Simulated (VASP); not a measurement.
A run of VASP 6.6.1 is set up as follows.

The input INCAR:

```
PREC     = Accurate       # precision mode
ENCUT    = 520            # plane-wave cutoff, eV
EDIFF    = 1E-8           # SCF threshold, eV
ISMEAR   = -1             # smearing method
SIGMA    = 0.05           # smearing width, eV
LREAL    = F              # projectors in reciprocal space
LASPH    = T              # aspherical terms in the spheres
NELM     = 60             # most SCF steps
ALGO     = Normal         # electronic algorithm
ISIF     = 2              # what is computed and relaxed
LWAVE    = F              # write WAVECAR
LCHARG   = F              # write CHGCAR
GGA      = PS             # functional
LEFG     = T            
NBANDS   = 21             # bands
```

File KPOINTS:

```
Automatic mesh
0
Gamma
  11 11 11
```

File POSCAR:

```
Ge
1.0
    0.0282877000      2.8429138500      2.8429138500
    2.8429138500      0.0282877000      2.8429138500
    2.8429138500      2.8429138500      0.0282877000
Ge
2
Direct
    0.5000000000      0.5000000000      0.5000000000
    0.7500000000      0.7500000000      0.7500000000
```

Potentials or basis: VASP PAW PBE potentials, release 64 (Ge_d).

Command:

```console
$ cat potpaw_PBE.64/Ge_d/POTCAR > POTCAR
$ mpirun -np 1 vasp_std > vasp.out
```

Task: Estimate the band gap on the k mesh.

Result: Zero (filled and empty bands touch).

Task: What does it give for the pressure?

Result: 0.6 GPa.

Stress tensor (GPa, compression positive):
```
 0.59 -0.81 -0.81
-0.81  0.59 -0.81
-0.81 -0.81  0.59
```

Caveat: the cell differs from its parent crystal (equal xy, yz and zx shear strains of +1 %); semilocal functionals underestimate gaps, and a narrow one can read as zero; without QUAD_EFG the Cq values of the log hold for a quadrupole moment of 1 mb, not for the nuclei; the PAW data sets were made with another functional, which shifts forces and pressure a little.

The VASP run behind this (2 atoms in its input) took 1.8 min on one MPI rank of AMD EPYC 7R13 (Zen 3). The host was shared with other jobs.
